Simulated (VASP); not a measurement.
# Ga2O3 (P2_1/m) in VASP: single point with r2SCAN

Aim: the single point of Ga2O3 with r2SCAN.

Program: VASP 6.6.1. These are calculated values, not measurements. Logs are shortened: lines on timing, memory, paths and dates and some standing lists are left out, and cuts for length are marked.

## 1. The cell of the first run

The structure is monoclinic, space group P2_1/m (No. 11). Conventional cell: a = 5.808 Å, b = 3.039 Å, c = 12.026 Å, α = 90.00°, β = 98.23°, γ = 90.00°. Ga (site symmetry m) has 4 O at 1.83 to 1.87 Å within 2.4 Å. Ga (site symmetry m) has 4 O at 1.83 to 1.87 Å within 2.4 Å. Ga (site symmetry m) has 6 O at 1.94 to 2.08 Å within 2.6 Å. Within 2.7 Å of Ga (site symmetry m) lie 7 O at 1.94 to 2.69 Å and 2 Ga at 2.69 Å. O (site symmetry m) has 3 Ga at 1.83 to 1.94 Å and 2 O at 2.47 Å within 2.5 Å. Within 2.4 Å of O (site symmetry m) lie 3 Ga at 1.83 to 1.94 Å. Within 2.5 Å of O (site symmetry m) lie 4 Ga at 1.87 to 2.21 Å and 2 O at 2.47 Å. O (site symmetry m) has 4 Ga at 1.87 to 2.08 Å within 2.5 Å.

## 2. Single point, r2SCAN (the part above a cut slid along it)

The input, POSCAR:

```
Ga2O3
1.0
    1.3883852660      0.0000000000     -5.6399772456
    0.0000000000      3.0390611527      0.0000000000
   11.1449749386      0.0000000000      4.5170469122
Ga O
8 12
Direct
    0.1276279407      0.0000000000      0.8405209738
    0.7276279407      0.5000000000      0.3405209738
    0.5723720593      0.0000000000      0.6594790262
    0.1723720593      0.5000000000      0.1594790262
    0.2625056426      0.0000000000      0.4087278752
    0.6625056426      0.5000000000      0.9087278752
    0.6374943574      0.0000000000      0.0912721248
    0.0374943574      0.5000000000      0.5912721248
   -0.1277862680      0.0000000000      0.9142143310
    0.4722137320      0.5000000000      0.4142143310
    0.8277862680      0.0000000000      0.5857856690
    0.4277862680      0.5000000000      0.0857856690
    0.4251487718      0.0000000000      0.9233419983
    0.0251487718      0.5000000000      0.4233419983
    0.2748512282      0.0000000000      0.5766580017
    0.8748512282      0.5000000000      0.0766580017
    0.1907907533      0.0000000000      0.2462851429
    0.5907907533      0.5000000000      0.7462851429
    0.7092092467      0.0000000000      0.2537148571
    0.1092092467      0.5000000000      0.7537148571
```

The input, INCAR.step1:

```
SYSTEM = Ga2O3
PREC = Accurate
ENCUT = 520
ISMEAR = 0
SIGMA = 0.05
LREAL = Auto
LASPH = .TRUE.
NELM = 60
NBANDS = 104
GGA = PE
ALGO = Normal
EDIFF = 1E-4
LWAVE = .TRUE.
LCHARG = .FALSE.
```

The input, INCAR.step2:

```
SYSTEM = Ga2O3
PREC = Accurate
ENCUT = 520
EDIFF = 1E-7
ISMEAR = 0
SIGMA = 0.05
LREAL = Auto
LASPH = .TRUE.
NELM = 60
ALGO = Normal
ISIF = 2
LWAVE = .FALSE.
LCHARG = .FALSE.
METAGGA = R2SCAN
LMIXTAU = .TRUE.
NBANDS = 104
ISTART = 1
```

The input, KPOINTS:

```
Automatic mesh
0
G
  4 7 2
  0 0 0
```

Potentials or basis: VASP PAW PBE potentials, release 64 (Ga_d, O).

The run is started by

```
$ cat potpaw_PBE.64/Ga_d/POTCAR potpaw_PBE.64/O/POTCAR > POTCAR
$ cp INCAR.step1 INCAR
$ mpirun -np 1 vasp_std > vasp.out
$ cp INCAR.step2 INCAR
$ mpirun -np 1 vasp_std > vasp.out
```

OUTCAR:

```text
SYSTEM = Ga2O3
   PREC = Accurate
   ENCUT = 520
   EDIFF = 1E-7
   ISMEAR = 0
   LREAL = Auto
   LASPH = .TRUE.
   NELM = 60
   ISIF = 2
   METAGGA = R2SCAN
   ISTART = 1

 ion  position               nearest neighbor table
   1  0.128  0.000  0.841-   9 1.83  20 1.84  20 1.84  13 1.87
   2  0.728  0.500  0.341-  10 1.83  19 1.84  19 1.84  14 1.87
   3  0.572  0.000  0.659-  11 1.83  18 1.84  18 1.84  15 1.87
   4  0.172  0.500  0.159-  12 1.83  17 1.84  17 1.84  16 1.87
   5  0.263  0.000  0.409-  17 1.94  10 1.94  10 1.94  15 2.01  14 2.08  14 2.08
   6  0.663  0.500  0.909-  18 1.94   9 1.94   9 1.94  13 2.08  13 2.08  16 2.21   7 2.69   7 2.69

   7  0.637  0.000  0.091-  19 1.94  12 1.94  12 1.94  16 2.08  16 2.08  13 2.21   6 2.69   6 2.69

   8  0.037  0.500  0.591-  20 1.94  11 1.94  11 1.94  14 2.01  15 2.08  15 2.08
   9  0.872  0.000  0.914-   1 1.83   6 1.94   6 1.94
  10  0.472  0.500  0.414-   2 1.83   5 1.94   5 1.94
  11  0.828  0.000  0.586-   3 1.83   8 1.94   8 1.94
  12  0.428  0.500  0.086-   4 1.83   7 1.94   7 1.94
  13  0.425  0.000  0.923-   1 1.87   6 2.08   6 2.08   7 2.21
  14  0.025  0.500  0.423-   2 1.87   8 2.01   5 2.08   5 2.08
  15  0.275  0.000  0.577-   3 1.87   5 2.01   8 2.08   8 2.08
  16  0.875  0.500  0.077-   4 1.87   7 2.08   7 2.08   6 2.21
  17  0.191  0.000  0.246-   4 1.84   4 1.84   5 1.94
  18  0.591  0.500  0.746-   3 1.84   3 1.84   6 1.94
  19  0.709  0.000  0.254-   2 1.84   2 1.84   7 1.94
  20  0.109  0.500  0.754-   1 1.84   1 1.84   8 1.94

  LATTYP: Found a simple monoclinic cell.
 ALAT       =     5.8083523462
 B/A-ratio  =     0.5232225891
 C/A-ratio  =     2.0703915420
 COS(beta)  =    -0.1432026841

  Lattice vectors:

 A1 = (   1.3883852660,   0.0000000000,  -5.6399772456)
 A2 = (   0.0000000000,   3.0390611527,   0.0000000000)
 A3 = (  11.1449749386,   0.0000000000,   4.5170469122)

Analysis of symmetry for initial positions (statically):
=====================================================================
 Subroutine PRICEL returns:
 Original cell was already a primitive cell.

 Routine SETGRP: Setting up the symmetry group for a
 simple monoclinic supercell.

 Subroutine GETGRP returns: Found  4 space group operations
 (whereof  2 operations were pure point group operations)
 out of a pool of  4 trial point group operations.

The static configuration has the point symmetry C_1h.
 The point group associated with its full space group is C_2h.

Analysis of symmetry for dynamics (positions and initial velocities):
=====================================================================
[... 153 lines left out ...]
   ISYM   =      2    0-nonsym 1-usesym 2-fastsym
   POTIM  = 0.5000    time-step for ionic-motion
   TEBEG  =    0.0;   TEEND  =   0.0 temperature during run
   PSTRESS=    0.0 pullay stress
   NELECT =     176.0000    total number of electrons
   NUPDOWN=      -1.0000    fix difference up-down
   EMIN   =  10.00;   EMAX   =-10.00  energy-range for DOS
   EFERMI =   0.00;   METHOD = LEGACY
   ISMEAR =     0;   SIGMA  =   0.05  broadening in eV -4-tet -1-fermi 0-gaus
   EFERMI_NEDOS =   21; number of points for ismear=-14 and -15
   IALGO  =     38    algorithm
   IMIX   =      4    mixing-type and parameters
     AMIX     =   0.40;   BMIX     =  1.00
     AMIX_MAG =   1.60;   BMIX_MAG =  1.00
  volume/ion in A,a.u.               =      10.50        70.89
  Fermi-wavevector in a.u.,A,eV,Ry     =   1.543285  2.916386 32.405398  2.381730
  Thomas-Fermi vector in A             =   2.648970
   LORBIT       =      0    0 simple, 1 ext, 2 COOP (PROOUT), +10 PAW based schemes
   METAGGA = R2SCAN    functional components
   LHFCALC =     F    Hartree Fock is set to
   AEXX    =    0.0000 exact exchange contribution
   IVDW    =     0    specifies the selected vdW correction
   LEPSILON=     F    determine dielectric tensor
   LRPA    =     F    only Hartree local field effects (RPA)
 non-spin polarized calculation
 Gauss-broadening in eV      SIGMA  =   0.05
  energy-cutoff  :      520.00
  volume of cell :      210.09
 maximum number of plane-waves:      5686
 NGX is ok and might be reduce to    48

 number of electron     176.0000100 magnetization

 Free energy of the ion-electron system (eV)
  ---------------------------------------------------
  ext. energy  EPLUGINS =         0.00000000
  ---------------------------------------------------
  free energy    TOTEN  =      -202.15445851 eV

  energy without entropy =     -202.15445851  energy(sigma->0) =     -202.15445851

 E-fermi :   4.0075     XC(G=0): -12.5105

 val. band max:        3.7524111484   @ k =   0.5000   0.1429  -0.0000
 cond. band min:       5.8808723294   @ k =   0.0000   0.0000   0.0000
 fundamental gap:      2.1284611810
 Fermi energy:         4.0075187697

 k-point     1 :       0.0000    0.0000    0.0000
  band No.  band energies     occupation
      1     -16.3888      2.00000
      2     -16.0376      2.00000
      3     -15.8871      2.00000
      4     -15.2670      2.00000
      5     -15.2436      2.00000
      6     -15.1791      2.00000
[... 2461 lines left out ...]
     99      12.7965      0.00000
    100      13.0911      0.00000
 [bands above 100 left out]

------------------------ aborting loop because EDIFF is reached ----------------------------------------

  FORCE on cell =-STRESS in cart. coord.  units (eV):
  Direction    XX          YY          ZZ          XY          YZ          ZX
  --------------------------------------------------------------------------------------
  -------------------------------------------------------------------------------------
  Total        7.3473769      6.5862773     -2.1078161      0.0000000      0.0000000      8.7327304
  in kB       56.0330683     50.2287184    -16.0747710      0.0000000      0.0000000     66.5981454
  external PRESSURE =      30.0623385 kB  Pullay stress =       0.0000000 kB

 VOLUME and BASIS-vectors are now :
 -----------------------------------------------------------------------------
  energy-cutoff  :      520.00
  volume of cell :      210.09
      direct lattice vectors                 reciprocal lattice vectors
     1.388385266  0.000000000 -5.639977246     0.065342469  0.000000000 -0.161220416
     0.000000000  3.039061153  0.000000000     0.000000000  0.329048989  0.000000000
    11.144974939  0.000000000  4.517046912     0.081586498  0.000000000  0.020084034

 POSITION                                       TOTAL-FORCE (eV/Angst)
 -----------------------------------------------------------------------------------
      9.54478      0.00000      3.07685         0.039293      0.000000     -0.227567
      4.80533      1.51953     -2.56566        -0.058395      0.000000     -0.055297
      8.14455      0.00000     -0.24927         0.058395      0.000000      0.055297
      2.01671      1.51953     -0.25180        -0.039293      0.000000      0.227567
      4.91972      0.00000      0.36572         0.075243      0.000000      0.049373
     11.04756      1.51953      0.36825        -2.111148      0.000000     -0.690616
[... 12 lines left out ...]
      3.81230      0.00000     -2.85388         0.049113      0.000000      0.076378
      8.55176      1.51953      2.78863         0.056734      0.000000      0.005114
 -----------------------------------------------------------------------------------
    total drift:                               -0.000248     -0.000000      0.000512

  FREE ENERGIE OF THE ION-ELECTRON SYSTEM (eV)
  ---------------------------------------------------
  free  energy   TOTEN  =      -202.1544585109 eV

  energy  without entropy=     -202.1544585109  energy(sigma->0) =     -202.15445851
```

OUTCAR.step1:

```text
SYSTEM = Ga2O3
   PREC = Accurate
   ENCUT = 520
   ISMEAR = 0
   LREAL = Auto
   LASPH = .TRUE.
[... 2758 lines left out ...]
     11.04756      1.51953      0.36825        -1.973569      0.000000     -0.601625
[... 12 lines left out ...]
      3.81230      0.00000     -2.85388         0.060609      0.000000      0.037164
      8.55176      1.51953      2.78863         0.064251      0.000000     -0.030627
 -----------------------------------------------------------------------------------
    total drift:                               -0.000003     -0.000000     -0.000064

  FREE ENERGIE OF THE ION-ELECTRON SYSTEM (eV)
  ---------------------------------------------------
  free  energy   TOTEN  =      -116.5574438691 eV

  energy  without entropy=     -116.5574438691  energy(sigma->0) =     -116.55744387
```

OSZICAR.step1:

```text
N       E                     dE             d eps       ncg     rms          rms(c)
DAV:   1     0.317457396834E+04    0.31746E+04   -0.70715E+04  5808   0.314E+03
DAV:   2     0.753856935485E+03   -0.24207E+04   -0.22402E+04  4992   0.989E+02
DAV:   3    -0.411914646592E+02   -0.79505E+03   -0.75338E+03  6248   0.336E+02
DAV:   4    -0.129507739975E+03   -0.88316E+02   -0.86436E+02  5904   0.122E+02
DAV:   5    -0.135495009039E+03   -0.59873E+01   -0.59410E+01  6984   0.330E+01    0.252E+01
DAV:   6    -0.116127986715E+03    0.19367E+02   -0.72880E+01  8720   0.674E+01    0.701E+00
DAV:   7    -0.116681587373E+03   -0.55360E+00   -0.92493E+00  5808   0.118E+01    0.509E+00
DAV:   8    -0.116621126605E+03    0.60461E-01   -0.13868E+00  7920   0.951E+00    0.165E+00
DAV:   9    -0.116553715464E+03    0.67411E-01   -0.31078E-01  7560   0.671E+00    0.541E-01
DAV:  10    -0.116555849490E+03   -0.21340E-02   -0.94994E-02  7552   0.178E+00    0.239E-01
DAV:  11    -0.116557084533E+03   -0.12350E-02   -0.12318E-02  5624   0.994E-01    0.189E-01
DAV:  12    -0.116557371600E+03   -0.28707E-03   -0.41698E-03  6864   0.532E-01    0.711E-02
DAV:  13    -0.116557421761E+03   -0.50162E-04   -0.11800E-03  6320   0.339E-01    0.251E-02
DAV:  14    -0.116557443869E+03   -0.22108E-04   -0.26648E-04  4016   0.155E-01
   1 F= -.11655744E+03 E0= -.11655744E+03  d E =-.100378E-14
```

Wall time 50 min (1 thread of Oxide Virtual Turin-like, shared host); peak memory 0.5 GiB.

Results:

| Item | Value |
| --- | --- |
| Free energy | -202.1545 eV |
| Pressure | 3.0 GPa |
| Largest force | 2.279 eV/Å |
| Band gap on the k mesh | 2.13 eV (least direct gap 2.28 eV) |

Forces in eV/Å, atoms in the order of the input:
```
Ga   0.039  0.000 -0.228
Ga  -0.058  0.000 -0.055
Ga   0.058  0.000  0.055
Ga  -0.039  0.000  0.228
Ga   0.075  0.000  0.049
Ga  -2.111  0.000 -0.691
Ga   2.111  0.000  0.691
Ga  -0.075  0.000 -0.049
O   -1.205  0.000 -0.176
O    0.052  0.000  0.073
O   -0.052  0.000 -0.073
O    1.205  0.000  0.176
O   -0.014  0.000 -2.279
O    0.034  0.000 -0.082
O   -0.034  0.000  0.082
O    0.014  0.000  2.279
O   -0.057  0.000 -0.005
O   -0.049  0.000 -0.076
O    0.049  0.000  0.076
O    0.057  0.000  0.005
```

Caveat: the cell differs from its parent crystal (the part above a cut slid along it); the stress differs along the axes, from -2 to 6 GPa; the PAW data sets were made with another functional, which shifts forces and pressure a little. A k mesh can miss the band edges.
